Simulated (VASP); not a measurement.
# AlN (Cm) in VASP: notebook

AlN is run at these levels: r2SCAN; tasks: single point.

Everything below comes from runs of VASP 6.6.1. Logs are shortened: lines on timing, memory, paths and dates and some standing lists are left out, and cuts for length are marked.

### 1 The cell of the first run

Symmetry: Cm, No. 8, monoclinic system. Conventional cell: a = 5.381 Å, b = 3.107 Å, c = 4.978 Å, α = 90.00°, β = 90.00°, γ = 90.00°. Al (site symmetry m) has 4 N at 1.86 to 1.96 Å within 2.5 Å. Al (site symmetry m) has 4 N at 1.83 to 1.93 Å within 2.4 Å. N (site symmetry m) has 4 Al at 1.83 to 1.93 Å within 2.4 Å. N (site symmetry m) has 4 Al at 1.86 to 1.96 Å within 2.5 Å.

### 2 Single point, r2SCAN

The input, POSCAR:

```
AlN
1.0
    3.1066653386      0.0000000000      0.0000000000
   -1.5533326693      2.6904511043      0.0000000000
    0.0000000000      0.0000000000      4.9784048354
Al N
2 2
Direct
    0.3598166105      0.6799083053      0.0063957685
    0.6931499438      0.3465749719      0.5063957685
    0.3333333333      0.6666666667      0.3833070976
    0.6666666667      0.3333333333      0.8833070976
```

The input, INCAR.step1:

```
SYSTEM = AlN
PREC = Accurate
ENCUT = 520
ISMEAR = 0
SIGMA = 0.05
LREAL = .False.
LASPH = .True.
NELM = 60
NBANDS = 16
GGA = PE
ALGO = Normal
EDIFF = 1E-4
LWAVE = .True.
LCHARG = .False.
```

The input, INCAR.step2:

```
SYSTEM = AlN
PREC = Accurate
ENCUT = 520
EDIFF = 1E-6
ISMEAR = 0
SIGMA = 0.05
LREAL = .False.
LASPH = .True.
NELM = 60
ALGO = Normal
ISIF = 2
LWAVE = .False.
LCHARG = .True.
METAGGA = R2SCAN
LMIXTAU = .True.
LELF = .True.
LVHAR = .True.
NBANDS = 16
ISTART = 1
```

The input, KPOINTS:

```
Automatic mesh
0
Gamma
  12 12 6
  0 0 0
```

Potentials or basis: VASP PAW PBE potentials, release 64 (Al, N).

The run is started by

```
cat potpaw_PBE.64/Al/POTCAR potpaw_PBE.64/N/POTCAR > POTCAR
cp INCAR.step1 INCAR
mpirun -np 1 vasp_std > vasp.out
cp INCAR.step2 INCAR
mpirun -np 1 vasp_std > vasp.out
```

OUTCAR:

```text
SYSTEM = AlN
   PREC = Accurate
   ENCUT = 520
   EDIFF = 1E-6
   ISMEAR = 0
   LREAL = .False.
   LASPH = .True.
   NELM = 60
   ISIF = 2
   METAGGA = R2SCAN
   ISTART = 1

 ion  position               nearest neighbor table
   1  0.360  0.680  0.006-   4 1.86   4 1.86   3 1.88   4 1.96   2 3.07   2 3.07   2 3.07   2 3.07
                             2 3.07   2 3.07
   2  0.693  0.347  0.506-   3 1.83   4 1.88   3 1.93   3 1.93   1 3.07   1 3.07   1 3.07   1 3.07
                             1 3.07   1 3.07
   3  0.333  0.667  0.383-   2 1.83   1 1.88   2 1.93   2 1.93
   4  0.667  0.333  0.883-   1 1.86   1 1.86   2 1.88   1 1.96

  LATTYP: Found a hexagonal cell.
 ALAT       =     3.1066653386
 C/A-ratio  =     1.6024915119

  Lattice vectors:

 A1 = (   3.1066653386,   0.0000000000,   0.0000000000)
 A2 = (  -1.5533326693,   2.6904511043,   0.0000000000)
 A3 = (   0.0000000000,   0.0000000000,   4.9784048354)

Analysis of symmetry for initial positions (statically):
=====================================================================
 Subroutine PRICEL returns:
 Original cell was already a primitive cell.

 Routine SETGRP: Setting up the symmetry group for a
 hexagonal supercell.

 Subroutine GETGRP returns: Found  2 space group operations
 (whereof  2 operations were pure point group operations)
 out of a pool of 24 trial point group operations.

The static configuration has the point symmetry C_1h.

Analysis of symmetry for dynamics (positions and initial velocities):
=====================================================================
 Subroutine PRICEL returns:
 Original cell was already a primitive cell.

 Routine SETGRP: Setting up the symmetry group for a
 hexagonal supercell.

 Subroutine GETGRP returns: Found  2 space group operations
 (whereof  2 operations were pure point group operations)
 out of a pool of 24 trial point group operations.

The dynamic configuration has the point symmetry C_1h.

 Subroutine INISYM returns: Found  2 space group operations
 (whereof  2 operations are pure point group operations),
 and found     1 'primitive' translations

----------------------------------------------------------------------------------------

                                     Primitive cell

  volume of cell :      41.6112

  direct lattice vectors                    reciprocal lattice vectors
     3.106665339  0.000000000  0.000000000     0.321888550  0.185842441  0.000000000
    -1.553332669  2.690451104  0.000000000     0.000000000  0.371684882  0.000000000
     0.000000000  0.000000000  4.978404835     0.000000000  0.000000000  0.200867554

[... 92 lines left out ...]
   NFREE  =      0    steps in history (QN), initial steepest desc. (CG)
   ISIF   =      2    stress and relaxation
   ISYM   =      2    0-nonsym 1-usesym 2-fastsym
   POTIM  = 0.5000    time-step for ionic-motion
   TEBEG  =    0.0;   TEEND  =   0.0 temperature during run
   PSTRESS=    0.0 pullay stress
   NELECT =      16.0000    total number of electrons
   NUPDOWN=      -1.0000    fix difference up-down
   EMIN   =  10.00;   EMAX   =-10.00  energy-range for DOS
   EFERMI =   0.00;   METHOD = LEGACY
   ISMEAR =     0;   SIGMA  =   0.05  broadening in eV -4-tet -1-fermi 0-gaus
   EFERMI_NEDOS =   21; number of points for ismear=-14 and -15
   IALGO  =     38    algorithm
   IMIX   =      4    mixing-type and parameters
     AMIX     =   0.40;   BMIX     =  1.00
     AMIX_MAG =   1.60;   BMIX_MAG =  1.00
  volume/ion in A,a.u.               =      10.40        70.20
  Fermi-wavevector in a.u.,A,eV,Ry     =   1.190451  2.249626 19.281821  1.417174
  Thomas-Fermi vector in A             =   2.326535
   LORBIT       =      0    0 simple, 1 ext, 2 COOP (PROOUT), +10 PAW based schemes
   METAGGA = R2SCAN    functional components
   LHFCALC =     F    Hartree Fock is set to
   AEXX    =    0.0000 exact exchange contribution
   IVDW    =     0    specifies the selected vdW correction
   LEPSILON=     F    determine dielectric tensor
   LRPA    =     F    only Hartree local field effects (RPA)
 non-spin polarized calculation
 Gauss-broadening in eV      SIGMA  =   0.05
  energy-cutoff  :      520.00
  volume of cell :       41.61
 maximum number of plane-waves:      1140
   NGX = 11   NGY = 11   NGZ = 19

 number of electron      15.9999997 magnetization

 Free energy of the ion-electron system (eV)
  ---------------------------------------------------
  ext. energy  EPLUGINS =         0.00000000
  ---------------------------------------------------
  free energy    TOTEN  =       -38.37298646 eV

  energy without entropy =      -38.37298646  energy(sigma->0) =      -38.37298646

 E-fermi :   6.1607     XC(G=0): -11.4153

 val. band max:        5.9146394823   @ k =   0.0000   0.0000   0.0000
 cond. band min:      10.8200674440   @ k =   0.0000   0.0000   0.0000
 fundamental gap:      4.9054279617
 Fermi energy:         6.1607288686

 k-point     1 :       0.0000    0.0000    0.0000
  band No.  band energies     occupation
      1     -10.0634      2.00000
      2      -7.9406      2.00000
      3      -0.1763      2.00000
      4       5.0328      2.00000
      5       5.0405      2.00000
      6       5.6819      2.00000
[... 433 lines left out ...]
      3       1.0313      2.00000
      4       1.8220      2.00000
      5       2.1961      2.00000
      6       3.7537      2.00000
[... 8 lines left out ...]
     15      19.2427      0.00000
     16      21.8823      0.00000

 [... further k-points ...]

------------------------ aborting loop because EDIFF is reached ----------------------------------------

  FORCE on cell =-STRESS in cart. coord.  units (eV):
  Direction    XX          YY          ZZ          XY          YZ          ZX
  --------------------------------------------------------------------------------------
  -------------------------------------------------------------------------------------
  Total       -0.0672207     -0.1610681      0.5433866      0.0812742     -0.3876976     -0.6715101
  in kB       -2.5882345     -6.2016921     20.9223161      3.1293461    -14.9277334    -25.8555223
  external PRESSURE =       4.0441298 kB  Pullay stress =       0.0000000 kB

 VOLUME and BASIS-vectors are now :
 -----------------------------------------------------------------------------
  energy-cutoff  :      520.00
  volume of cell :       41.61
      direct lattice vectors                 reciprocal lattice vectors
     3.106665339  0.000000000  0.000000000     0.321888550  0.185842441  0.000000000
    -1.553332669  2.690451104  0.000000000     0.000000000  0.371684882  0.000000000
     0.000000000  0.000000000  4.978404835     0.000000000  0.000000000  0.200867554

 POSITION                                       TOTAL-FORCE (eV/Angst)
 -----------------------------------------------------------------------------------
      0.06171      1.82926      0.03184        -0.817212     -0.471818     -0.242733
      1.61504      0.93244      2.52104        -1.036439     -0.598388     -0.230261
     -0.00000      1.79363      1.90826         1.036987      0.598705      0.229685
      1.55333      0.89682      4.39746         0.816663      0.471501      0.243309
 -----------------------------------------------------------------------------------
    total drift:                               -0.000021     -0.000007      0.022592

  FREE ENERGIE OF THE ION-ELECTRON SYSTEM (eV)
  ---------------------------------------------------
  free  energy   TOTEN  =       -38.3729864623 eV

  energy  without entropy=      -38.3729864623  energy(sigma->0) =      -38.37298646
```

It took 7.1 min on 1 thread of Intel Xeon Platinum 8259CL at 2.50GHz (Skylake/Cascade Lake), shared host; peak memory 0.26 GiB.

Results:

```yaml
Free_energy: -38.3730 eV
Pressure: 0.4 GPa
Largest_force: 1.219 eV/Å
Band_gap_on_the_k_mesh: 4.91 eV
```

Forces on the atoms (eV/Å):
```
Al  -0.817 -0.472 -0.243
Al  -1.036 -0.598 -0.230
N    1.037  0.599  0.230
N    0.817  0.472  0.243
```

Levels at points of the mesh, in eV from the valence-band top:
```tsv
k point	band 6	band 7	band 8	band 9	band 10	band 11
(0.00, 0.00, 0.00)	-0.23	-0.16	0.00	4.91	7.51	11.54
(0.50, 0.00, 0.00)	-2.12	-1.82	-0.67	6.41	6.55	9.06
(0.00, 0.50, 0.00)	-2.10	-1.82	-0.67	6.40	6.53	9.04
(0.00, 0.00, 0.50)	-0.67	-0.38	-0.37	7.21	7.21	11.27
(0.50, 0.00, 0.50)	-1.51	-1.34	-1.34	5.96	6.00	10.09
(0.00, 0.50, 0.50)	-1.49	-1.39	-1.29	5.97	5.99	10.12
```

Caveat: the cell differs from its parent crystal (all Al atoms moved -0.075 Å, as atom 1 towards its neighbour atom 4 (N) at 1.888 Å); the PAW data sets were made with another functional, which shifts forces and pressure a little. A k mesh can miss the band edges.

### 3 Single point, r2SCAN

POSCAR, as its differences from that of step 2:

```diff
@@ -8,4 +8,4 @@
 Direct
-    0.3598166105      0.6799083053      0.0063957685
-    0.6931499438      0.3465749719      0.5063957685
+    0.3156778152      0.6578389076     -0.0014423417
+    0.6490111486      0.3245055743      0.4985576583
     0.3333333333      0.6666666667      0.3833070976
```

The input, INCAR.step1:

```
PREC = Accurate ; ENCUT = 520
ISMEAR = 0 ; SIGMA = 0.05
LREAL = F ; LASPH = T
NELM = 60 ; NBANDS = 16
GGA = PE ; ALGO = Normal
EDIFF = 1E-4 ; LWAVE = T
LCHARG = F
```

The input, INCAR.step2:

```
PREC = Accurate ; ENCUT = 520
EDIFF = 1E-6 ; ISMEAR = 0
SIGMA = 0.05 ; LREAL = F
LASPH = T ; NELM = 60
ALGO = Normal ; ISIF = 2
LWAVE = F ; LCHARG = F
METAGGA = R2SCAN ; LMIXTAU = T
NBANDS = 16 ; ISTART = 1
```

The input, KPOINTS:

```
Automatic mesh
0
Gamma
  12 12 6
```

Potentials or basis: VASP PAW PBE potentials, release 64 (Al, N).

The run is started by

```
cat potpaw_PBE.64/Al/POTCAR potpaw_PBE.64/N/POTCAR > POTCAR
cp INCAR.step1 INCAR
mpirun -np 1 vasp_std > vasp.out
cp INCAR.step2 INCAR
mpirun -np 1 vasp_std > vasp.out
```

It took 6.9 min on 1 thread of Intel Xeon Platinum 8259CL at 2.50GHz (Skylake/Cascade Lake), shared host; peak memory 0.26 GiB.

It converged, with:

| Quantity | Value |
| --- | --- |
| Free energy | -38.4165 eV |
| Pressure | -0.1 GPa |
| Largest force | 0.869 eV/Å |
| Band gap on the k mesh | 4.85 eV |

Forces on the atoms (eV/Å):
```
Al   0.724  0.418  0.236
Al   0.618  0.357  0.232
N   -0.618 -0.357 -0.232
N   -0.724 -0.418 -0.236
```

Stress tensor (GPa, compression positive):
```
 0.81  0.15  1.66
 0.15  0.64  0.96
 1.66  0.96 -1.70
```

Levels at points of the mesh, in eV from the valence-band top:
```
           k point  band 6  band 7  band 8  band 9  band 10  band 11
(0.00, 0.00, 0.00)   -0.32   -0.30    0.00    4.85     7.48    11.58
(0.50, 0.00, 0.00)   -2.23   -1.81   -0.79    6.41     6.51     8.98
(0.00, 0.50, 0.00)   -2.22   -1.81   -0.79    6.41     6.50     8.96
(0.00, 0.00, 0.50)   -0.75   -0.55   -0.55    7.21     7.21    11.23
(0.50, 0.00, 0.50)   -1.50   -1.49   -1.38    5.93     5.96     9.99
(0.00, 0.50, 0.50)   -1.56   -1.44   -1.38    5.94     5.95    10.02
```

Caveat: the cell differs from its parent crystal (all Al atoms moved +0.050 Å, as atom 1 towards its neighbour atom 4 (N) at 1.888 Å); the PAW data sets were made with another functional, which shifts forces and pressure a little. A k mesh can miss the band edges.

### 4 Single point, r2SCAN

POSCAR, as its differences from that of step 3:

```diff
@@ -8,4 +8,4 @@
 Direct
-    0.3156778152      0.6578389076     -0.0014423417
-    0.6490111486      0.3245055743      0.4985576583
+    0.3421610924      0.6710805462      0.0032605244
+    0.6754944257      0.3377472129      0.5032605244
     0.3333333333      0.6666666667      0.3833070976
```

The input, INCAR.step1:

```
PREC = Accurate ; ENCUT = 520
ISMEAR = 0 ; SIGMA = 0.05
LREAL = False ; LASPH = True
NELM = 80 ; NBANDS = 16
GGA = PE ; ALGO = Normal
EDIFF = 1E-4 ; LWAVE = True
LCHARG = False
```

The input, INCAR.step2:

```
PREC = Accurate ; ENCUT = 520
EDIFF = 1E-6 ; ISMEAR = 0
SIGMA = 0.05 ; LREAL = False
LASPH = True ; NELM = 80
ALGO = Normal ; ISIF = 2
LWAVE = False ; LCHARG = True
METAGGA = R2SCAN ; LMIXTAU = True
LELF = True ; LVHAR = True
NBANDS = 16 ; ISTART = 1
```

The input, KPOINTS:

```
regular mesh
0
Gamma
  12 12 6
```

The run is started by

```
cat potpaw_PBE.64/Al/POTCAR potpaw_PBE.64/N/POTCAR > POTCAR
cp INCAR.step1 INCAR
mpirun -np 1 vasp_std > vasp.out
cp INCAR.step2 INCAR
mpirun -np 1 vasp_std > vasp.out
```

Run time: 6.2 min. Hardware: 1 thread of Intel Xeon Platinum 8259CL at 2.50GHz (Skylake/Cascade Lake), shared host; peak memory 0.26 GiB.

The run converged. Its results:

```yaml
Free_energy: -38.4468 eV
Pressure: -0.3 GPa
Largest_force: 0.392 eV/Å
Band_gap_on_the_k_mesh: 4.94 eV
```

Forces in eV/Å, atoms in the order of the input:
```
Al  -0.305 -0.176 -0.094
Al  -0.330 -0.191 -0.093
N    0.330  0.191  0.093
N    0.305  0.176  0.094
```

Stress tensor (GPa, compression positive):
```
-0.59  0.04 -0.84
 0.04 -0.63 -0.49
-0.84 -0.49  0.38
```

Levels at points of the mesh, in eV from the valence-band top:
```
           k point  band 6  band 7  band 8  band 9  band 10  band 11
(0.00, 0.00, 0.00)   -0.20   -0.19    0.00    4.94     7.55    11.61
(0.50, 0.00, 0.00)   -2.11   -1.77   -0.68    6.45     6.58     9.07
(0.00, 0.50, 0.00)   -2.11   -1.77   -0.68    6.45     6.57     9.07
(0.00, 0.00, 0.50)   -0.58   -0.48   -0.48    7.26     7.26    11.33
(0.50, 0.00, 0.50)   -1.43   -1.41   -1.36    6.01     6.02    10.15
(0.00, 0.50, 0.50)   -1.46   -1.39   -1.36    6.01     6.01    10.16
```

Caveat: the cell differs from its parent crystal (all Al atoms moved -0.025 Å, as atom 1 towards its neighbour atom 4 (N) at 1.888 Å); the PAW data sets were made with another functional, which shifts forces and pressure a little. A k mesh can miss the band edges.

### 5 Single point, r2SCAN

POSCAR, as its differences from that of step 4:

```diff
@@ -8,4 +8,4 @@
 Direct
-    0.3421610924      0.6710805462      0.0032605244
-    0.6754944257      0.3377472129      0.5032605244
+    0.3024361766      0.6512180883     -0.0037937747
+    0.6357695100      0.3178847550      0.4962062253
     0.3333333333      0.6666666667      0.3833070976
```

The input, INCAR.step1:

```
ALGO = Normal
EDIFF = 1E-4
ENCUT = 520
GGA = PE
ISMEAR = 0
LASPH = T
LCHARG = F
LREAL = F
LWAVE = T
NBANDS = 16
NELM = 100
PREC = Accurate
SIGMA = 0.05
```

The input, INCAR.step2:

```
ALGO = Normal
EDIFF = 1E-7
ENCUT = 520
ISIF = 2
ISMEAR = 0
ISTART = 1
LASPH = T
LCHARG = T
LELF = T
LMIXTAU = T
LREAL = F
LVHAR = T
LWAVE = F
METAGGA = R2SCAN
NBANDS = 16
NELM = 100
PREC = Accurate
SIGMA = 0.05
```

The input, KPOINTS:

```
k-points
0
Gamma
  12 12 6
```

The run is started by

```
cat potpaw_PBE.64/Al/POTCAR potpaw_PBE.64/N/POTCAR > POTCAR
cp INCAR.step1 INCAR
mpirun -np 1 vasp_std > vasp.out
cp INCAR.step2 INCAR
mpirun -np 1 vasp_std > vasp.out
```

Run time: 9.3 min. Hardware: 1 thread of Intel Xeon Platinum 8259CL at 2.50GHz (Skylake/Cascade Lake), shared host; peak memory 0.26 GiB.

It converged, with:

- Free energy: -38.3313 eV
- Pressure: 0.6 GPa
- Largest force: 1.661 eV/Å
- Band gap on the k mesh: 4.78 eV

Forces on the atoms (eV/Å):
```
Al   1.381  0.797  0.461
Al   1.047  0.604  0.440
N   -1.046 -0.604 -0.439
N   -1.382 -0.798 -0.461
```

Stress tensor (GPa, compression positive):
```
 2.46  0.47  2.92
 0.47  1.91  1.69
 2.92  1.69 -2.52
```

Levels at points of the mesh, in eV from the valence-band top:
| k point | band 6 | band 7 | band 8 | band 9 | band 10 | band 11 |
| --- | --- | --- | --- | --- | --- | --- |
| (0.00, 0.00, 0.00) | -0.39 | -0.35 | 0.00 | 4.78 | 7.40 | 11.53 |
| (0.50, 0.00, 0.00) | -2.32 | -1.84 | -0.86 | 6.37 | 6.47 | 8.90 |
| (0.00, 0.50, 0.00) | -2.28 | -1.85 | -0.85 | 6.35 | 6.44 | 8.87 |
| (0.00, 0.00, 0.50) | -0.90 | -0.56 | -0.54 | 7.15 | 7.15 | 11.14 |
| (0.50, 0.00, 0.50) | -1.57 | -1.51 | -1.38 | 5.87 | 5.91 | 9.86 |
| (0.00, 0.50, 0.50) | -1.64 | -1.47 | -1.37 | 5.88 | 5.90 | 9.89 |

Caveat: the cell differs from its parent crystal (all Al atoms moved +0.087 Å, as atom 1 towards its neighbour atom 4 (N) at 1.888 Å); the PAW data sets were made with another functional, which shifts forces and pressure a little.

### 6 Overview

```csv
cell,gap on the mesh (eV),pressure (GPa),largest force (eV/Å)
"as given, atomic positions A",4.91,0.4,1.22
"as given, atomic positions B",4.85,-0.1,0.87
"as given, atomic positions C",4.94,-0.3,0.39
"as given, atomic positions D",4.78,0.6,1.66
```

Alike in all rows: task single point; level r2SCAN; potentials or basis VASP PAW PBE potentials, release 64 (Al, N); no spin polarisation; k mesh 12 × 12 × 6; cutoff (eV) 520; smearing gaussian 0.05 eV.

Caveats: the PAW data sets were made with another functional, which shifts forces and pressure a little.

Absolute energies hang on the potentials; compare differences alone.
